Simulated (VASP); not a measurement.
# Al5P2 (I4/m) in VASP: single point with PBE

Aim: the single point of Al5P2 with PBE.

Everything below comes from runs of VASP 6.6.1. Logs are shortened: lines on timing, memory, paths and dates and some standing lists are left out, and cuts for length are marked.

## Step 1: The cell of the first run

The structure is tetragonal, space group I4/m (No. 87). The conventional cell has a = 6.317 Å, b = 6.317 Å, c = 7.185 Å, α = 90.00°, β = 90.00°, γ = 90.00°. Al (site symmetry m) has 2 P at 2.42 Å and 4 Al at 2.72 to 3.24 Å within 3.3 Å. Within 3.7 Å of Al (site symmetry 4/m) lie 4 Al at 2.72 Å and 8 P at 3.63 Å. P (site symmetry -4) has 4 Al at 2.42 Å within 3.2 Å.

The cell was built from a structure type or drawn by symmetry, and may not be a known phase.

## Step 2: Single point, PBE

INCAR

```
SYSTEM = Al5P2
PREC = Accurate
ENCUT = 500
EDIFF = 1E-6
ISMEAR = 0
SIGMA = 0.2
LREAL = .False.
LASPH = .True.
NELM = 120
ALGO = Normal
ISIF = 2
LWAVE = .False.
LCHARG = .True.
GGA = PE
LELF = .True.
LVHAR = .True.
NBANDS = 22
GGA_COMPAT = .False.
```

KPOINTS

```
Automatic mesh
0
Gamma
  4 4 4
  0 0 0
```

POSCAR

```
Al5P2
1.0
   -3.1583273243      3.1583273243      3.5926083918
    3.1583273243     -3.1583273243      3.5926083918
    3.1583273243      3.1583273243     -3.5926083918
Al P
5 2
Direct
    0.6305880285      0.2203126064      0.8509006348
    0.3694119715      0.7796873936      0.1490993652
    0.7796873936      0.6305880285      0.4102754221
    0.2203126064      0.3694119715      0.5897245779
    0.0000000000      0.0000000000      0.0000000000
    0.2500000000      0.7500000000      0.5000000000
    0.7500000000      0.2500000000      0.5000000000
```

Potentials or basis: VASP PAW PBE potentials, release 64 (Al, P).

Launch:

```bash
cat potpaw_PBE.64/Al/POTCAR potpaw_PBE.64/P/POTCAR > POTCAR
mpirun -np 1 vasp_std > vasp.out
```

OUTCAR:

```text
SYSTEM = Al5P2
   PREC = Accurate
   ENCUT = 500
   EDIFF = 1E-6
   ISMEAR = 0
   LREAL = .False.
   LASPH = .True.
   NELM = 120
   ISIF = 2
   GGA = PE

 ion  position               nearest neighbor table
   1  0.631  0.220  0.851-   7 2.42   6 2.42   5 2.72   4 2.76   3 2.76   2 3.24
   2  0.369  0.780  0.149-   6 2.42   7 2.42   5 2.72   3 2.76   4 2.76   1 3.24
   3  0.780  0.631  0.410-   6 2.42   7 2.42   5 2.72   2 2.76   1 2.76   4 3.24
   4  0.220  0.369  0.590-   6 2.42   7 2.42   5 2.72   1 2.76   2 2.76   3 3.24
   5  0.000  0.000  0.000-   4 2.72   3 2.72   2 2.72   1 2.72
   6  0.250  0.750  0.500-   2 2.42   1 2.42   3 2.42   4 2.42
   7  0.750  0.250  0.500-   1 2.42   2 2.42   3 2.42   4 2.42

  LATTYP: Found a body centered tetragonal cell.
 ALAT       =     6.3166546486
 C/A-ratio  =     1.1375035020

  Lattice vectors:

 A1 = (  -3.1583273243,   3.1583273243,   3.5926083918)
 A2 = (   3.1583273243,  -3.1583273243,   3.5926083918)
 A3 = (   3.1583273243,   3.1583273243,  -3.5926083918)

Analysis of symmetry for initial positions (statically):
=====================================================================
 Subroutine PRICEL returns:
 Original cell was already a primitive cell.

 Routine SETGRP: Setting up the symmetry group for a
 body centered tetragonal supercell.

 Subroutine GETGRP returns: Found  8 space group operations
 (whereof  8 operations were pure point group operations)
 out of a pool of 16 trial point group operations.

The static configuration has the point symmetry C_4h.

Analysis of symmetry for dynamics (positions and initial velocities):
=====================================================================
 Subroutine PRICEL returns:
 Original cell was already a primitive cell.

 Routine SETGRP: Setting up the symmetry group for a
 body centered tetragonal supercell.

 Subroutine GETGRP returns: Found  8 space group operations
 (whereof  8 operations were pure point group operations)
 out of a pool of 16 trial point group operations.

The dynamic configuration has the point symmetry C_4h.

 Subroutine INISYM returns: Found  8 space group operations
 (whereof  8 operations are pure point group operations),
 and found     1 'primitive' translations

----------------------------------------------------------------------------------------

                                     Primitive cell
[... 93 lines left out ...]
   NSW    =      0    number of steps for IOM
   IBRION =     -1    ionic relax: 0-MD 1-quasi-New 2-CG
   NFREE  =      0    steps in history (QN), initial steepest desc. (CG)
   ISIF   =      2    stress and relaxation
   ISYM   =      2    0-nonsym 1-usesym 2-fastsym
   POTIM  = 0.5000    time-step for ionic-motion
   TEBEG  =    0.0;   TEEND  =   0.0 temperature during run
   PSTRESS=    0.0 pullay stress
   NELECT =      25.0000    total number of electrons
   NUPDOWN=      -1.0000    fix difference up-down
   EMIN   =  10.00;   EMAX   =-10.00  energy-range for DOS
   EFERMI =   0.00;   METHOD = LEGACY
   ISMEAR =     0;   SIGMA  =   0.20  broadening in eV -4-tet -1-fermi 0-gaus
   EFERMI_NEDOS =   21; number of points for ismear=-14 and -15
   IALGO  =     38    algorithm
   IMIX   =      4    mixing-type and parameters
     AMIX     =   0.40;   BMIX     =  1.00
     AMIX_MAG =   1.60;   BMIX_MAG =  1.00
  volume/ion in A,a.u.               =      20.48       138.19
  Fermi-wavevector in a.u.,A,eV,Ry     =   0.914661  1.728458 11.382696  0.836605
  Thomas-Fermi vector in A             =   2.039313
   LORBIT       =      0    0 simple, 1 ext, 2 COOP (PROOUT), +10 PAW based schemes
   GGA     = PE    functional components
   LHFCALC =     F    Hartree Fock is set to
   AEXX    =    0.0000 exact exchange contribution
   IVDW    =     0    specifies the selected vdW correction
   LEPSILON=     F    determine dielectric tensor
   LRPA    =     F    only Hartree local field effects (RPA)
 non-spin polarized calculation
 Gauss-broadening in eV      SIGMA  =   0.20
  energy-cutoff  :      500.00
  volume of cell :      143.35
 maximum number of plane-waves:      3681
 NGX is ok and might be reduce to    42
   NGX = 21   NGY = 21   NGZ = 21

 number of electron      25.0000000 magnetization

 Free energy of the ion-electron system (eV)
  ---------------------------------------------------
  ext. energy  EPLUGINS =         0.00000000
  ---------------------------------------------------
  free energy    TOTEN  =       -28.47569744 eV

  energy without entropy =      -28.40706398  energy(sigma->0) =      -28.44138071

 E-fermi :   5.5782     XC(G=0):  -9.3518

 val. band max:        5.5059176273   @ k =  -0.2500   0.5000   0.2500
 cond. band min:       5.7076120750   @ k =   0.5000   0.5000   0.2500
 fundamental gap:      0.2016944478
 Fermi energy:         5.5782041230

 k-point     1 :       0.0000    0.0000    0.0000
  band No.  band energies     occupation
      1      -6.5026      2.00000
      2      -4.3685      2.00000
      3      -0.7914      2.00000
      4       0.4889      2.00000
      5       1.3596      2.00000
      6       1.3596      2.00000
[... 339 lines left out ...]
     21      11.0011      0.00000
     22      11.7542      0.00000

------------------------ aborting loop because EDIFF is reached ----------------------------------------

  FORCE on cell =-STRESS in cart. coord.  units (eV):
  Direction    XX          YY          ZZ          XY          YZ          ZX
  --------------------------------------------------------------------------------------
  -------------------------------------------------------------------------------------
  Total       -0.0428022     -0.0428022      0.1298097     -0.0000000     -0.0000000      0.0000000
  in kB       -0.4784013     -0.4784013      1.4508865     -0.0000001     -0.0000000      0.0000000
  external PRESSURE =       0.1646946 kB  Pullay stress =       0.0000000 kB

 VOLUME and BASIS-vectors are now :
 -----------------------------------------------------------------------------
  energy-cutoff  :      500.00
  volume of cell :      143.35
      direct lattice vectors                 reciprocal lattice vectors
    -3.158327324  3.158327324  3.592608392     0.000000000  0.158311647  0.139174646
     3.158327324 -3.158327324  3.592608392     0.158311647  0.000000000  0.139174646
     3.158327324  3.158327324 -3.592608392     0.158311647  0.158311647  0.000000000

 POSITION                                       TOTAL-FORCE (eV/Angst)
 -----------------------------------------------------------------------------------
      1.39164      3.98321      0.00000         0.013829     -0.001965     -0.000000
      1.76669     -0.82488      3.59261        -0.013829      0.001965      0.000000
      0.82488      1.76669      3.59261        -0.001965     -0.013829     -0.000000
      2.33345      1.39164      0.00000         0.001965      0.013829      0.000000
      0.00000      0.00000      0.00000         0.000000      0.000000     -0.000000
      3.15833      0.00000      1.79630         0.000000      0.000000     -0.000000
      0.00000      3.15833      1.79630         0.000000      0.000000     -0.000000
 -----------------------------------------------------------------------------------
    total drift:                               -0.000000      0.000000      0.000000

  FREE ENERGIE OF THE ION-ELECTRON SYSTEM (eV)
  ---------------------------------------------------
  free  energy   TOTEN  =       -28.4756974357 eV

  energy  without entropy=      -28.4070639836  energy(sigma->0) =      -28.44138071
```

OSZICAR:

```text
N       E                     dE             d eps       ncg     rms          rms(c)
DAV:   1     0.484868928035E+02    0.48487E+02   -0.85307E+03   616   0.849E+02
DAV:   2    -0.242602422834E+02   -0.72747E+02   -0.69437E+02   798   0.128E+02
DAV:   3    -0.290629259202E+02   -0.48027E+01   -0.47356E+01   790   0.305E+01
DAV:   4    -0.291427253880E+02   -0.79799E-01   -0.79751E-01   752   0.460E+00
DAV:   5    -0.291443511796E+02   -0.16258E-02   -0.16257E-02   812   0.704E-01    0.648E+00
DAV:   6    -0.285250245670E+02    0.61933E+00   -0.11241E+00   736   0.439E+00    0.366E+00
DAV:   7    -0.284868024967E+02    0.38222E-01   -0.39168E-01   786   0.247E+00    0.187E+00
DAV:   8    -0.284785764328E+02    0.82261E-02   -0.70373E-02   700   0.110E+00    0.306E-01
DAV:   9    -0.284755532045E+02    0.30232E-02   -0.14814E-02   718   0.562E-01    0.154E-01
DAV:  10    -0.284756886548E+02   -0.13545E-03   -0.16880E-03   730   0.180E-01    0.810E-02
DAV:  11    -0.284756966059E+02   -0.79511E-05   -0.78687E-05   754   0.450E-02    0.230E-02
DAV:  12    -0.284756974357E+02   -0.82982E-06   -0.91990E-06   756   0.128E-02
   1 F= -.28475697E+02 E0= -.28441381E+02  d E =-.686335E-01
```

It took 98 s on 1 thread of Intel Xeon 8259CL, shared host; peak memory 0.25 GiB.

What came out:

| Item | Value |
| --- | --- |
| Free energy | -28.4757 eV |
| Pressure | 0.0 GPa |
| Largest force | 0.014 eV/Å |
| Band gap on the k mesh | zero (an odd number of electrons rules out a gap without spin polarisation) |

Forces on the atoms (eV/Å):
```
Al   0.014 -0.002  0.000
Al  -0.014  0.002  0.000
Al  -0.002 -0.014  0.000
Al   0.002  0.014  0.000
Al   0.000  0.000  0.000
P    0.000  0.000  0.000
P    0.000  0.000  0.000
```

Levels at points of the mesh, in eV from the Fermi level:
| k point | band 9 | band 10 | band 11 | band 12 | band 13 | band 14 | band 15 | band 16 | band 17 | band 18 |
| --- | --- | --- | --- | --- | --- | --- | --- | --- | --- | --- |
| (0.00, 0.00, 0.00) | -3.37 | -3.27 | -3.27 | -2.18 | -1.62 | -0.15 | 1.65 | 2.37 | 2.37 | 4.56 |
| (0.50, 0.00, 0.00) | -2.04 | -1.68 | -0.59 | -0.22 | -0.13 | 0.19 | 1.12 | 1.70 | 2.55 | 2.88 |
| (0.50, 0.50, 0.00) | -1.90 | -1.88 | -0.96 | -0.43 | -0.11 | 1.10 | 1.25 | 1.95 | 2.24 | 2.39 |
| (0.50, 0.50, 0.50) | -2.12 | -1.68 | -0.55 | -0.55 | -0.36 | 0.21 | 2.00 | 2.00 | 2.00 | 2.30 |
